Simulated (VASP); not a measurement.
# Mg12H (a cell with a defect) in VASP: notebook

Mg12H (a cell with a defect) is run at these levels: PBEsol; tasks: single point.

Program: VASP 6.6.1. These are calculated values, not measurements. Logs are shortened: lines on timing, memory, paths and dates and some standing lists are left out, and cuts for length are marked.

## (1) The cell of the first run

The cell holds a defect, 13 atoms: a = 6.469 Å, b = 9.703 Å, c = 5.253 Å, α = 90.00°, β = 90.00°, γ = 120.00°.

## (2) Single point, PBEsol

The input, INCAR:

```
PREC = Accurate
ENCUT = 520
EDIFF = 1E-6
ISMEAR = -1
SIGMA = 0.1
LREAL = False
LASPH = True
NELM = 120
ALGO = Normal
ISIF = 2
LWAVE = False
LCHARG = True
GGA = PS
LELF = True
LVHAR = True
NBANDS = 24
GGA_COMPAT = False
```

The input, KPOINTS:

```
regular mesh
0
Gamma
  3 2 3
```

The input, POSCAR:

```
Mg12H
1.0
    6.4687800000      0.0000000000      0.0000000000
   -4.8515850000      8.4031920000      0.0000000000
    0.0000000000      0.0000000000      5.2526600000
Mg H
12 1
Direct
    0.1636629643      0.2204163608      0.2437894324
    0.3347303880      0.1113599451      0.7459982180
    0.1650430435      0.5545334440      0.2448846870
    0.3324281850      0.4445264371      0.7449941553
    0.1801062934      0.8944466579      0.2512203341
    0.3326175923      0.7767678044      0.7461971649
    0.6706571762      0.2233679773      0.2466080043
    0.8326226561      0.1108369296      0.7453901452
    0.6596345883      0.5435961716      0.2494692213
    0.8335650971      0.4439724809      0.7451942444
    0.6630929435      0.8958495772      0.2513815857
    0.8322854942      0.7768427759      0.7603178199
    0.8313520526      0.7759970259      0.1805378608
```

Potentials or basis: VASP PAW PBE potentials, release 64 (Mg, H).

Launch:

```
> cat potpaw_PBE.64/Mg/POTCAR potpaw_PBE.64/H/POTCAR > POTCAR
> mpirun -np 1 vasp_std > vasp.out
```

OUTCAR:

```text
PREC = Accurate
   ENCUT = 520
   EDIFF = 1E-6
   ISMEAR = -1
   LREAL = False
   LASPH = True
   NELM = 120
   ISIF = 2
   GGA = PS

 ion  position               nearest neighbor table
   1  0.164  0.220  0.244-   9 3.17  11 3.19   7 3.20   8 3.21   2 3.22   5 3.22   8 3.22   4 3.23
                             2 3.24   4 3.24   3 3.24   7 3.27
   2  0.335  0.111  0.746-   5 3.17   1 3.22   5 3.22   8 3.22  10 3.23   7 3.23   7 3.23   1 3.24
                             6 3.24   4 3.24   8 3.25  12 3.25
   3  0.165  0.555  0.245-   7 3.21  10 3.22   6 3.22   9 3.22  10 3.22   4 3.22   4 3.22   6 3.23
                             1 3.24   5 3.25   9 3.25  11 3.27
   4  0.332  0.445  0.745-   9 3.18   3 3.22   3 3.22   6 3.22   9 3.22  10 3.22   1 3.23  12 3.23
                             8 3.24   1 3.24   2 3.24  10 3.24
   5  0.180  0.894  0.251-  13 1.99  11 3.12   2 3.17   7 3.18   6 3.19   1 3.22   2 3.22   6 3.23
                            12 3.23   3 3.25  12 3.31  11 3.35   9 3.39
   6  0.333  0.777  0.746-   5 3.19  11 3.19   3 3.22   4 3.22   3 3.23  10 3.23   5 3.23  12 3.23
                            11 3.24  12 3.24   8 3.24   2 3.24
   7  0.671  0.223  0.247-   9 3.14  11 3.15   5 3.18   1 3.20   3 3.21  10 3.21   8 3.21   8 3.22
                            10 3.22   2 3.23   2 3.23   1 3.27
   8  0.833  0.111  0.745-  11 3.16   1 3.21   7 3.21  11 3.21   7 3.22   1 3.22   2 3.22  10 3.23
                             4 3.24   6 3.24  12 3.24   2 3.25
   9  0.660  0.544  0.249-  13 1.99   7 3.14   1 3.17  10 3.17   4 3.18  10 3.21   3 3.22   4 3.22
                            12 3.23   3 3.25  12 3.32   5 3.39  11 3.41
  10  0.834  0.444  0.745-   9 3.17   7 3.21   9 3.21   3 3.22   3 3.22   7 3.22   4 3.22   2 3.23
                             6 3.23   8 3.23  12 3.24   4 3.24
  11  0.663  0.896  0.251-  13 1.99   5 3.12   7 3.15   8 3.16   6 3.19   1 3.19   8 3.21  12 3.23
                             6 3.24   3 3.27  12 3.31   5 3.35   9 3.41
  12  0.832  0.777  0.760-  13 2.21   4 3.23   9 3.23   5 3.23  11 3.23   6 3.23  10 3.24   6 3.24
                             8 3.24   2 3.25  11 3.31   5 3.31   9 3.32
  13  0.831  0.776  0.181-  11 1.99   9 1.99   5 1.99  12 2.21

  LATTYP: Found a simple monoclinic cell.
 ALAT       =     6.4687800000
 B/A-ratio  =     0.8120016448
 C/A-ratio  =     1.3228756985
 COS(beta)  =    -0.1889822304

  Lattice vectors:

 A1 = (   6.4687800000,   0.0000000000,   0.0000000000)
 A2 = (   0.0000000000,   0.0000000000,   5.2526600000)
 A3 = (  -1.6171950000,  -8.4031920000,   0.0000000000)

Analysis of symmetry for initial positions (statically):
=====================================================================
 Subroutine PRICEL returns:
 Original cell was already a primitive cell.

 Routine SETGRP: Setting up the symmetry group for a
 simple monoclinic supercell.

 Subroutine GETGRP returns: Found  1 space group operations
 (whereof  1 operations were pure point group operations)
 out of a pool of  4 trial point group operations.

The static configuration has the point symmetry C_1 .

Analysis of symmetry for dynamics (positions and initial velocities):
=====================================================================
 Subroutine PRICEL returns:
 Original cell was already a primitive cell.

 Routine SETGRP: Setting up the symmetry group for a
 simple monoclinic supercell.

 Subroutine GETGRP returns: Found  1 space group operations
 (whereof  1 operations were pure point group operations)
 out of a pool of  4 trial point group operations.

The dynamic configuration has the point symmetry C_1 .

 Subroutine INISYM returns: Found  1 space group operations
 (whereof  1 operations are pure point group operations),
 and found     1 'primitive' translations

----------------------------------------------------------------------------------------

                                     Primitive cell

  volume of cell :     285.5262

  direct lattice vectors                    reciprocal lattice vectors
     6.468780000  0.000000000  0.000000000     0.154588655  0.089251799  0.000000000
    -4.851585000  8.403192000  0.000000000     0.000000000  0.119002398  0.000000000
     0.000000000  0.000000000  5.252660000     0.000000000  0.000000000  0.190379731

  length of vectors
     6.468780000  9.703170245  5.252660000     0.178503602  0.119002398  0.190379731

  position of ions in fractional coordinates (direct lattice)
     0.163662964  0.220416361  0.243789432
     0.334730388  0.111359945  0.745998218
     0.165043043  0.554533444  0.244884687
     0.332428185  0.444526437  0.744994155
     0.180106293  0.894446658  0.251220334
     0.332617592  0.776767804  0.746197165
     0.670657176  0.223367977  0.246608004
     0.832622656  0.110836930  0.745390145
     0.659634588  0.543596172  0.249469221
     0.833565097  0.443972481  0.745194244
     0.663092943  0.895849577  0.251381586
     0.832285494  0.776842776  0.760317820
     0.831352053  0.775997026  0.180537861
[... 36 lines left out ...]
     0.000000000  0.000000000  0.000000000

 -----------------------------------------------------------------------------
|                                                                             |
|           W    W    AA    RRRRR   N    N  II  N    N   GGGG   !!!           |
|           W    W   A  A   R    R  NN   N  II  NN   N  G    G  !!!           |
|           W    W  A    A  R    R  N N  N  II  N N  N  G       !!!           |
|           W WW W  AAAAAA  RRRRR   N  N N  II  N  N N  G  GGG   !            |
|           WW  WW  A    A  R   R   N   NN  II  N   NN  G    G                |
|           W    W  A    A  R    R  N    N  II  N    N   GGGG   !!!           |
|                                                                             |
|     Your reciprocal lattice and k-lattice belong to different lattice       |
|     classes:                                                                |
|                                                                             |
|        The reciprocal lattice is simple monoclinic,                         |
|        whereas your k-lattice is hexagonal.                                 |
|                                                                             |
|     Results are often still useful ...                                      |
|                                                                             |
 -----------------------------------------------------------------------------

 Subroutine IBZKPT returns following result:
 ===========================================

 Found     10 irreducible k-points:

 Following reciprocal coordinates:
            Coordinates               Weight
  0.000000  0.000000  0.000000      1.000000
  0.333333  0.000000  0.000000      2.000000
  0.000000  0.500000  0.000000      1.000000
  0.333333  0.500000  0.000000      2.000000
  0.000000  0.000000  0.333333      2.000000
  0.333333  0.000000  0.333333      2.000000
 -0.333333  0.000000  0.333333      2.000000
  0.000000  0.500000  0.333333      2.000000
  0.333333  0.500000  0.333333      2.000000
 -0.333333  0.500000  0.333333      2.000000
   k-points           NKPTS =     10   k-points in BZ     NKDIM =     10   number of bands    NBANDS=     24
   number of dos      NEDOS =    301   number of ions     NIONS =     13
   total plane-waves  NPLWV = 138240
   dimension x,y,z NGX =    48 NGY =   72 NGZ =   40
   dimension x,y,z NGXF=    96 NGYF=  144 NGZF=   80
   ions per type =              12   1
   NGX,Y,Z   is equivalent  to a cutoff of  12.34, 12.34, 12.66 a.u.
   NGXF,Y,Z  is equivalent  to a cutoff of  24.67, 24.67, 25.32 a.u.
 SYSTEM =  unknown system
   PREC   = accura    normal or accurate (medium, high low for compatibility)
   ISTART =      0    job   : 0-new  1-cont  2-samecut
   ICHARG =      2    charge: 1-file 2-atom 10-const
   ISPIN  =      1    spin polarized calculation?
   LNONCOLLINEAR =      F non collinear calculations
   LSORBIT =      F    spin-orbit coupling
   LASPH  =      T    aspherical Exc in radial PAW
   ENCUT  =  520.0 eV  38.22 Ry    6.18 a.u.  12.03 18.04  9.77*2*pi/ulx,y,z
   NELM   =    120;   NELMIN=  2; NELMDL= -5     # of ELM steps
   EDIFF  = 0.1E-05   stopping-criterion for ELM
   LREAL  =      F    real-space projection
   EDIFFG = 0.1E-04   stopping-criterion for IOM
   NSW    =      0    number of steps for IOM
   IBRION =     -1    ionic relax: 0-MD 1-quasi-New 2-CG
   NFREE  =      0    steps in history (QN), initial steepest desc. (CG)
   ISIF   =      2    stress and relaxation
   ISYM   =      2    0-nonsym 1-usesym 2-fastsym
   POTIM  = 0.5000    time-step for ionic-motion
   TEBEG  =    0.0;   TEEND  =   0.0 temperature during run
   PSTRESS=    0.0 pullay stress
   NELECT =      25.0000    total number of electrons
   NUPDOWN=      -1.0000    fix difference up-down
   EMIN   =  10.00;   EMAX   =-10.00  energy-range for DOS
   EFERMI =   0.00;   METHOD = LEGACY
   ISMEAR =    -1;   SIGMA  =   0.10  broadening in eV -4-tet -1-fermi 0-gaus
   EFERMI_NEDOS =   21; number of points for ismear=-14 and -15
   IALGO  =     38    algorithm
   IMIX   =      4    mixing-type and parameters
     AMIX     =   0.40;   BMIX     =  1.00
     AMIX_MAG =   1.60;   BMIX_MAG =  1.00
  volume/ion in A,a.u.               =      21.96       148.22
  Fermi-wavevector in a.u.,A,eV,Ry     =   0.726953  1.373741  7.190139  0.528460
  Thomas-Fermi vector in A             =   1.818055
   LORBIT       =      0    0 simple, 1 ext, 2 COOP (PROOUT), +10 PAW based schemes
   GGA     = PS    functional components
   LHFCALC =     F    Hartree Fock is set to
   AEXX    =    0.0000 exact exchange contribution
   IVDW    =     0    specifies the selected vdW correction
   LEPSILON=     F    determine dielectric tensor
   LRPA    =     F    only Hartree local field effects (RPA)
 non-spin polarized calculation
  energy-cutoff  :      520.00
  volume of cell :      285.53
 maximum number of plane-waves:      7693
   NGX = 25   NGY = 37   NGZ = 19

 number of electron      25.0000000 magnetization

 Free energy of the ion-electron system (eV)
  ---------------------------------------------------
  ext. energy  EPLUGINS =         0.00000000
  ---------------------------------------------------
  free energy    TOTEN  =       -23.43357218 eV

  energy without entropy =      -23.17791201  energy(sigma->0) =      -23.30574210

 E-fermi :   2.4656     XC(G=0):  -8.4740

 val. band max:        2.3920564976   @ k =   0.0000   0.5000   0.3333
 cond. band min:       2.4805341418   @ k =   0.3333   0.0000   0.0000
 fundamental gap:      0.0884776442
 Fermi energy:         2.4655950138

 k-point     1 :       0.0000    0.0000    0.0000
  band No.  band energies     occupation
      1      -4.8671      2.00000
      2      -3.1525      2.00000
      3      -2.2459      2.00000
      4      -1.4034      2.00000
      5      -0.6822      2.00000
      6      -0.1477      2.00000
[... 259 lines left out ...]
     23       6.0896      0.00000
     24       6.1462      0.00000

------------------------ aborting loop because EDIFF is reached ----------------------------------------

  FORCE on cell =-STRESS in cart. coord.  units (eV):
  Direction    XX          YY          ZZ          XY          YZ          ZX
  --------------------------------------------------------------------------------------
  -------------------------------------------------------------------------------------
  Total       -2.9316292     -3.0667245     -2.0040125      0.2478001      0.0191746     -0.0052434
  in kB      -16.4502942    -17.2083564    -11.2451445      1.3904846      0.1075947     -0.0294226
  external PRESSURE =     -14.9679317 kB  Pullay stress =       0.0000000 kB

 VOLUME and BASIS-vectors are now :
 -----------------------------------------------------------------------------
  energy-cutoff  :      520.00
  volume of cell :      285.53
      direct lattice vectors                 reciprocal lattice vectors
     6.468780000  0.000000000  0.000000000     0.154588655  0.089251799  0.000000000
    -4.851585000  8.403192000  0.000000000     0.000000000  0.119002398  0.000000000
     0.000000000  0.000000000  5.252660000     0.000000000  0.000000000  0.190379731

 POSITION                                       TOTAL-FORCE (eV/Angst)
 -----------------------------------------------------------------------------------
     -0.01067      1.85220      1.28054        -0.003005     -0.001893      0.002559
      1.62503      0.93578      3.91847         0.000359      0.002555      0.005943
     -1.62274      4.65985      1.28630         0.004890      0.001562      0.003263
     -0.00625      3.73544      3.91320        -0.000437     -0.000907      0.006809
     -3.17442      7.51621      1.31958        -0.011085     -0.004597      0.020091
     -1.61692      6.52733      3.91952         0.002762     -0.002193      0.007169
      3.25465      1.87700      1.29535        -0.000757     -0.000462      0.007032
      4.84832      0.93138      3.91528         0.004283      0.000723      0.006762
      1.62973      4.56794      1.31038        -0.007112      0.013283      0.014439
      3.23818      3.73079      3.91425         0.004263      0.002640      0.006103
     -0.05689      7.52800      1.32042         0.002663     -0.012586      0.016040
      1.61495      6.52796      3.99369         0.000498      0.000819      0.031396
      1.61302      6.52085      0.94830         0.002677      0.001055     -0.127605
 -----------------------------------------------------------------------------------
    total drift:                               -0.000045     -0.000079      0.000147

  FREE ENERGIE OF THE ION-ELECTRON SYSTEM (eV)
  ---------------------------------------------------
  free  energy   TOTEN  =       -23.4335721845 eV

  energy  without entropy=      -23.1779120136  energy(sigma->0) =      -23.30574210
```

It took 86 s on 1 thread of Intel Xeon 8481C, shared host; peak memory 0.36 GiB.

What came out:

* Free energy: -23.4336 eV
* Pressure: -1.5 GPa
* Largest force: 0.128 eV/Å
* Band gap on the k mesh: zero (an odd number of electrons rules out a gap without spin polarisation)

Forces in eV/Å, atoms in the order of the input:
```
Mg  -0.003 -0.002  0.003
Mg   0.000  0.003  0.006
Mg   0.005  0.002  0.003
Mg   0.000 -0.001  0.007
Mg  -0.011 -0.005  0.020
Mg   0.003 -0.002  0.007
Mg  -0.001  0.000  0.007
Mg   0.004  0.001  0.007
Mg  -0.007  0.013  0.014
Mg   0.004  0.003  0.006
Mg   0.003 -0.013  0.016
Mg   0.000  0.001  0.031
H    0.003  0.001 -0.128
```

Levels at points of the mesh, in eV from the Fermi level:
```
           k point  band 8  band 9  band 10  band 11  band 12  band 13  band 14  band 15  band 16  band 17
(0.00, 0.00, 0.00)   -1.73   -1.56    -0.72    -0.19     0.14     0.27     0.33     0.52     1.53     1.71
(0.00, 0.50, 0.00)   -2.11   -1.41    -1.17    -1.12    -0.76    -0.32    -0.19     1.35     1.77     1.81
```

Caveat: the k points lie up to 0.40 Å⁻¹ apart, too coarse for converged energies and pressures of a metal; the PAW data sets were made with another functional, which shifts forces and pressure a little.

## (3) Single point, PBEsol

The input, INCAR:

```
PREC     = Accurate       # precision mode
ENCUT    = 520            # plane-wave cutoff, eV
EDIFF    = 1E-6           # SCF threshold, eV
ISMEAR   = -1             # smearing method
SIGMA    = 0.1            # smearing width, eV
LREAL    = False          # projectors in reciprocal space
LASPH    = True           # aspherical terms in the spheres
NELM     = 120            # most SCF steps
ALGO     = Normal         # electronic algorithm
ISIF     = 2              # what is computed and relaxed
LWAVE    = False          # write WAVECAR
LCHARG   = True           # write CHGCAR
GGA      = PS             # functional
LELF     = True           # ELF
LVHAR    = True         
NBANDS   = 24             # bands
GGA_COMPAT= False
```

The input, KPOINTS:

```
Automatic mesh
0
Gamma
  1 1 1
```

The input, POSCAR:

```
Mg12H
1.0
    6.4687800000      0.0000000000      0.0000000000
   -4.8515850000      8.4031920000      0.0000000000
    0.0000000000      0.0000000000      5.2526600000
Mg H
12 1
Direct
    0.1625131119      0.2203446024      0.2571805523
    0.3351835854      0.1120617023      0.7530234205
    0.1643715830      0.5545572444      0.2554770345
    0.3316339167      0.4444126708      0.7548474487
    0.1764549251      0.8935214142      0.2465023436
    0.3319021258      0.7763705744      0.7542820209
    0.6700185050      0.2231642452      0.2516064242
    0.8319843499      0.1104768283      0.7542043460
    0.6607004183      0.5465225595      0.2491436720
    0.8335268110      0.4441945394      0.7540983045
    0.6624645099      0.8937584670      0.2475128792
    0.8315986817      0.7764268626      0.7440479681
    0.8315504384      0.7765344407      0.3515340799
```

Potentials or basis: VASP PAW PBE potentials, release 64 (Mg, H).

Launch:

```
> cat potpaw_PBE.64/Mg/POTCAR potpaw_PBE.64/H/POTCAR > POTCAR
> mpirun -np 1 vasp_gam > vasp.out
```

Run time: 50 s. Hardware: 1 thread of Intel Xeon 8481C, shared host; peak memory 0.32 GiB.

It converged, with:

| Property | Result |
| --- | --- |
| Free energy | -18.5803 eV |
| Pressure | 0.0 GPa |
| Largest force | 0.319 eV/Å |
| Band gap on the k mesh | zero (an odd number of electrons rules out a gap without spin polarisation) |

Forces in eV/Å, atoms in the order of the input:
```
Mg   0.030 -0.010 -0.221
Mg  -0.036  0.097  0.134
Mg  -0.036 -0.093  0.093
Mg  -0.027 -0.131  0.107
Mg  -0.190 -0.081  0.094
Mg  -0.056  0.029 -0.145
Mg   0.011  0.023 -0.166
Mg   0.082  0.192 -0.015
Mg   0.180  0.201  0.015
Mg  -0.138 -0.155 -0.019
Mg   0.258  0.032  0.185
Mg  -0.025  0.015 -0.174
H   -0.053 -0.119  0.114
```

Stress tensor (GPa, compression positive):
```
 5.07 -5.90 -0.01
-5.90 -4.15  0.01
-0.01  0.01 -1.02
```

Levels at points of the mesh, in eV from the Fermi level:
```
           k point  band 10  band 11  band 12  band 13  band 14  band 15
(0.00, 0.00, 0.00)    -0.94    -0.44    -0.09     0.02     0.10     0.24
```

Caveat: the k points lie up to 1.20 Å⁻¹ apart, too coarse for converged energies and pressures of a metal; the PAW data sets were made with another functional, which shifts forces and pressure a little.

The gap in the log of VASP goes by the Fermi energy; the results here count the filled bands.